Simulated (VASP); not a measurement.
# Ta (Im-3m) in VASP: further runs

The runs below take Ta through single point, with LDA.

Everything below comes from runs of VASP 6.6.1. Logs are shortened: lines on timing, memory, paths and dates and some standing lists are left out, and cuts for length are marked.

## 1. The cell of the first run

The structure is cubic, space group Im-3m (No. 229). The conventional cell has a = 2.916 Å, b = 2.916 Å, c = 2.916 Å, α = 90.00°, β = 90.00°, γ = 90.00°. Ta (site symmetry m-3m) has 14 Ta at 2.53 to 2.92 Å within 3.3 Å.

## 2. Single point, LDA (12.39 Å³/atom)

Contents of INCAR:

```
SYSTEM = Ta
PREC = Accurate
ENCUT = 500
EDIFF = 1E-6
ISMEAR = -1
SIGMA = 0.08
LREAL = .False.
LASPH = .True.
NELM = 120
ALGO = Normal
ISIF = 2
LWAVE = .False.
LCHARG = .False.
GGA = CA
NBANDS = 12
GGA_COMPAT = .False.
```

Contents of KPOINTS:

```
Automatic mesh
0
Gamma
  18 18 18
  0 0 0
```

Contents of POSCAR:

```
Ta
1.0
   -1.4578996248      1.4578996248      1.4578996248
    1.4578996248     -1.4578996248      1.4578996248
    1.4578996248      1.4578996248     -1.4578996248
Ta
1
Direct
    0.0000000000      0.0000000000      0.0000000000
```

Potentials or basis: VASP PAW LDA potentials, release 64 (Ta_pv).

Command:

```bash
> cat potpaw_LDA.64/Ta_pv/POTCAR > POTCAR
> mpirun -np 1 vasp_std > vasp.out
```

OUTCAR:

```text
SYSTEM = Ta
   PREC = Accurate
   ENCUT = 500
   EDIFF = 1E-6
   ISMEAR = -1
   LREAL = .False.
   LASPH = .True.
   NELM = 120
   ISIF = 2
   GGA = CA

 ion  position               nearest neighbor table
   1  0.000  0.000  0.000-

  LATTYP: Found a body centered cubic cell.
 ALAT       =     2.9157992496

  Lattice vectors:

 A1 = (  -1.4578996248,   1.4578996248,   1.4578996248)
 A2 = (   1.4578996248,  -1.4578996248,   1.4578996248)
 A3 = (   1.4578996248,   1.4578996248,  -1.4578996248)

Analysis of symmetry for initial positions (statically):
=====================================================================
 Subroutine PRICEL returns:
 Original cell was already a primitive cell.

 Routine SETGRP: Setting up the symmetry group for a
 body centered cubic supercell.

 Subroutine GETGRP returns: Found 48 space group operations
 (whereof 48 operations were pure point group operations)
 out of a pool of 48 trial point group operations.

The static configuration has the point symmetry O_h .

Analysis of symmetry for dynamics (positions and initial velocities):
=====================================================================
 Subroutine PRICEL returns:
 Original cell was already a primitive cell.

 Routine SETGRP: Setting up the symmetry group for a
 body centered cubic supercell.

 Subroutine GETGRP returns: Found 48 space group operations
 (whereof 48 operations were pure point group operations)
 out of a pool of 48 trial point group operations.

The dynamic configuration has the point symmetry O_h .

 Subroutine INISYM returns: Found 48 space group operations
 (whereof 48 operations are pure point group operations),
 and found     1 'primitive' translations

----------------------------------------------------------------------------------------

                                     Primitive cell

  volume of cell :      12.3949

  direct lattice vectors                    reciprocal lattice vectors
    -1.457899625  1.457899625  1.457899625     0.000000000  0.342959139  0.342959139
     1.457899625 -1.457899625  1.457899625     0.342959139  0.000000000  0.342959139
     1.457899625  1.457899625 -1.457899625     0.342959139  0.342959139  0.000000000

  length of vectors
     2.525156222  2.525156222  2.525156222     0.485017466  0.485017466  0.485017466

  position of ions in fractional coordinates (direct lattice)
     0.000000000  0.000000000  0.000000000
[... 81 lines left out ...]
   NFREE  =      0    steps in history (QN), initial steepest desc. (CG)
   ISIF   =      2    stress and relaxation
   ISYM   =      2    0-nonsym 1-usesym 2-fastsym
   POTIM  = 0.5000    time-step for ionic-motion
   TEBEG  =    0.0;   TEEND  =   0.0 temperature during run
   PSTRESS=    0.0 pullay stress
   NELECT =      11.0000    total number of electrons
   NUPDOWN=      -1.0000    fix difference up-down
   EMIN   =  10.00;   EMAX   =-10.00  energy-range for DOS
   EFERMI =   0.00;   METHOD = LEGACY
   ISMEAR =    -1;   SIGMA  =   0.08  broadening in eV -4-tet -1-fermi 0-gaus
   EFERMI_NEDOS =   21; number of points for ismear=-14 and -15
   IALGO  =     38    algorithm
   IMIX   =      4    mixing-type and parameters
     AMIX     =   0.40;   BMIX     =  1.00
     AMIX_MAG =   1.60;   BMIX_MAG =  1.00
  volume/ion in A,a.u.               =      12.39        83.64
  Fermi-wavevector in a.u.,A,eV,Ry     =   1.573227  2.972968 33.675014  2.475044
  Thomas-Fermi vector in A             =   2.674543
   LORBIT       =      0    0 simple, 1 ext, 2 COOP (PROOUT), +10 PAW based schemes
   GGA     = CA    functional components
   LHFCALC =     F    Hartree Fock is set to
   AEXX    =    0.0000 exact exchange contribution
   IVDW    =     0    specifies the selected vdW correction
   LEPSILON=     F    determine dielectric tensor
   LRPA    =     F    only Hartree local field effects (RPA)
 non-spin polarized calculation
  energy-cutoff  :      500.00
  volume of cell :       12.39
 maximum number of plane-waves:       327
   NGX =  9   NGY =  9   NGZ =  9

 number of electron      10.9999999 magnetization

 Free energy of the ion-electron system (eV)
  ---------------------------------------------------
  ext. energy  EPLUGINS =         0.00000000
  ---------------------------------------------------
  free energy    TOTEN  =       -11.25352933 eV

  energy without entropy =      -11.23525529  energy(sigma->0) =      -11.24439231

 E-fermi :   9.1447     XC(G=0): -14.8085

 val. band max:        9.1186722681   @ k =   0.2778   0.1667  -0.0000
 cond. band min:       9.1629113270   @ k =   0.0556   0.0556   0.0000
 fundamental gap:      0.0442390589
 Fermi energy:         9.1446549003

 k-point     1 :       0.0000    0.0000    0.0000
  band No.  band energies     occupation
      1     -22.4074      2.00000
      2     -22.4074      2.00000
      3     -22.4074      2.00000
      4       0.0566      2.00000
      5       9.4042      0.07504
      6       9.4042      0.07504
      7       9.4042      0.07504
      8      14.1649      0.00000
      9      14.1649      0.00000
     10      23.7758      0.00000
     11      25.8183      0.00000
     12      25.8183      0.00000
[... 331 lines left out ...]
 k-point    24 :       0.3889    0.1111    0.0000
  band No.  band energies     occupation
      1     -25.8632      2.00000
      2     -23.6656      2.00000
      3     -22.6409      2.00000
      4       3.2754      2.00000
      5       6.1400      2.00000
      6      11.4620      0.00000
      7      14.2292      0.00000
      8      16.4696      0.00000
      9      21.1508      0.00000
     10      23.7565      0.00000
     11      24.5068      0.00000
     12      27.5909      0.00000

 [... further k-points ...]

------------------------ aborting loop because EDIFF is reached ----------------------------------------

  FORCE on cell =-STRESS in cart. coord.  units (eV):
  Direction    XX          YY          ZZ          XY          YZ          ZX
  --------------------------------------------------------------------------------------
  -------------------------------------------------------------------------------------
  Total       10.4101117     10.4101117     10.4101117     -0.0000000      0.0000000     -0.0000000
  in kB     1345.6220879   1345.6220879   1345.6220879     -0.0000000      0.0000000     -0.0000000
  external PRESSURE =    1345.6220879 kB  Pullay stress =       0.0000000 kB

 VOLUME and BASIS-vectors are now :
 -----------------------------------------------------------------------------
  energy-cutoff  :      500.00
  volume of cell :       12.39
      direct lattice vectors                 reciprocal lattice vectors
    -1.457899625  1.457899625  1.457899625     0.000000000  0.342959139  0.342959139
     1.457899625 -1.457899625  1.457899625     0.342959139  0.000000000  0.342959139
     1.457899625  1.457899625 -1.457899625     0.342959139  0.342959139  0.000000000

 POSITION                                       TOTAL-FORCE (eV/Angst)
 -----------------------------------------------------------------------------------
      0.00000      0.00000      0.00000        -0.000000     -0.000000      0.000000
 -----------------------------------------------------------------------------------
    total drift:                                0.000000      0.000000      0.000000

  FREE ENERGIE OF THE ION-ELECTRON SYSTEM (eV)
  ---------------------------------------------------
  free  energy   TOTEN  =       -11.2535293340 eV

  energy  without entropy=      -11.2352552902  energy(sigma->0) =      -11.24439231
```

stdout:

```text
POSCAR found type information on POSCAR Ta
 POSCAR found :  1 types and       1 ions
 scaLAPACK will be used
 LDA part: xc-table for (Slater(with rela. corr.)+CA(PZ))
 , standard interpolation
 POSCAR, INCAR and KPOINTS ok, starting setup
 FFT: planning ... GRIDC
 FFT: planning ... GRID_SOFT
 FFT: planning ... GRID
 WAVECAR not read
 entering main loop
```

Wall time 14 s (1 thread of Intel Xeon (Emerald Rapids), shared host); peak memory 0.14 GiB.

Results:

| Property | Result |
| --- | --- |
| Free energy | -11.2535 eV |
| Pressure | 134.6 GPa |
| Band gap on the k mesh | zero (an odd number of electrons rules out a gap without spin polarisation) |

Caveat: the cell stands under pressure; spin-orbit coupling is left out, which moves the levels of the heavy elements.

## 3. Single point, LDA (13.77 Å³/atom)

This run uses another cell than the first one, of 13.77 Å³/atom.

INCAR, as its differences from that of step 2:

```diff
@@ -13,3 +13,2 @@
 LCHARG = .False.
-GGA = CA
 NBANDS = 12
```

KPOINTS is that of step 2.

Contents of POSCAR:

```
Ta
1.0
   -1.5100110349      1.5100110349      1.5100110349
    1.5100110349     -1.5100110349      1.5100110349
    1.5100110349      1.5100110349     -1.5100110349
Ta
1
Direct
    0.0000000000      0.0000000000      0.0000000000
```

Potentials or basis: VASP PAW LDA potentials, release 64 (Ta_pv).

Command:

```bash
> cat potpaw_LDA.64/Ta_pv/POTCAR > POTCAR
> mpirun -np 1 vasp_std > vasp.out
```

OUTCAR:

```text
SYSTEM = Ta
   PREC = Accurate
   ENCUT = 500
   EDIFF = 1E-6
   ISMEAR = -1
   LREAL = .False.
   LASPH = .True.
   NELM = 120
   ISIF = 2

 ion  position               nearest neighbor table
   1  0.000  0.000  0.000-

  LATTYP: Found a body centered cubic cell.
 ALAT       =     3.0200220698

  Lattice vectors:

 A1 = (  -1.5100110349,   1.5100110349,   1.5100110349)
 A2 = (   1.5100110349,  -1.5100110349,   1.5100110349)
 A3 = (   1.5100110349,   1.5100110349,  -1.5100110349)
[... 536 lines left out ...]
     11      22.5772      0.00000
     12      24.3000      0.00000

 [... further k-points ...]

------------------------ aborting loop because EDIFF is reached ----------------------------------------

  FORCE on cell =-STRESS in cart. coord.  units (eV):
  Direction    XX          YY          ZZ          XY          YZ          ZX
  --------------------------------------------------------------------------------------
  -------------------------------------------------------------------------------------
  Total        6.5522582      6.5522582      6.5522582      0.0000000      0.0000000      0.0000000
  in kB      762.2566663    762.2566663    762.2566663      0.0000000      0.0000000      0.0000000
  external PRESSURE =     762.2566663 kB  Pullay stress =       0.0000000 kB

 VOLUME and BASIS-vectors are now :
 -----------------------------------------------------------------------------
  energy-cutoff  :      500.00
  volume of cell :       13.77
      direct lattice vectors                 reciprocal lattice vectors
    -1.510011035  1.510011035  1.510011035     0.000000000  0.331123408  0.331123408
     1.510011035 -1.510011035  1.510011035     0.331123408  0.000000000  0.331123408
     1.510011035  1.510011035 -1.510011035     0.331123408  0.331123408  0.000000000

 POSITION                                       TOTAL-FORCE (eV/Angst)
 -----------------------------------------------------------------------------------
      0.00000      0.00000      0.00000        -0.000000     -0.000000      0.000000
 -----------------------------------------------------------------------------------
    total drift:                                0.000000     -0.000000      0.000000

  FREE ENERGIE OF THE ION-ELECTRON SYSTEM (eV)
  ---------------------------------------------------
  free  energy   TOTEN  =       -12.1415895681 eV

  energy  without entropy=      -12.1184046273  energy(sigma->0) =      -12.12999710
```

Wall time 21 s (1 thread of Intel Xeon 8481C, shared host); peak memory 0.14 GiB.

Results:

| Item | Value |
| --- | --- |
| Free energy | -12.1416 eV |
| Pressure | 76.2 GPa |
| Band gap on the k mesh | zero (an odd number of electrons rules out a gap without spin polarisation) |

Caveat: the cell stands under pressure; spin-orbit coupling is left out, which moves the levels of the heavy elements.

The gap in the log of VASP goes by the Fermi energy; the results here count the filled bands.